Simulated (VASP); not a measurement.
# ScAg3: single point with LDA

ScAg3:

```
Sc Ag
1.0
     5.10240    0.00000    0.00000
     0.00000    5.10240    0.00000
     0.00000    0.00000    5.10240
Sc Ag
1 3
Direct
  0.00000 0.00000 0.00000
  0.50000 0.00000 0.00000
  0.00000 0.00000 0.50000
  0.00000 0.50000 0.00000
```

| Quantity | Value |
| --- | --- |
| Program | VASP 6.6.1 |
| Task | single point |
| Functional | LDA |
| Potentials or basis | VASP PAW LDA potentials, release 64 (Sc_sv, Ag) |
| Cutoff | 500 eV |
| k mesh | 4 × 4 × 4 |
| Occupations | methfessel-paxton, width 0.05 eV |
| Spin | no spin polarisation |
| Dipole correction | no |
| Further INCAR settings | ALGO = Normal; EDIFF = 1e-06; NBANDS = 30 |

```json
{
  "Pressure": "0.2 GPa",
  "Band gap on the k mesh": "zero (bands 22 and 23 overlap by 0.37 eV)"
}
```

Levels at points of the mesh, in eV from the Fermi level:
| k point | band 19 | band 20 | band 21 | band 22 | band 23 | band 24 | band 25 | band 26 |
| --- | --- | --- | --- | --- | --- | --- | --- | --- |
| (0.00, 0.00, 0.00) | -3.78 | -3.51 | 0.09 | 0.09 | 1.73 | 1.73 | 1.73 | 2.15 |
| (0.50, 0.00, 0.00) | -3.69 | -2.93 | -1.92 | 0.13 | 0.64 | 1.34 | 1.34 | 2.13 |
| (0.50, 0.50, 0.00) | -3.69 | -2.05 | -0.95 | -0.95 | -0.24 | 0.56 | 0.59 | 1.32 |
| (0.50, 0.50, 0.50) | -3.68 | -0.78 | -0.21 | -0.21 | -0.21 | 0.01 | 0.01 | 0.01 |

Run time: 49 s on 1 thread of Intel(R) Xeon(R) Processor (Emerald Rapids), on a shared host, peak memory 0.21 GiB.
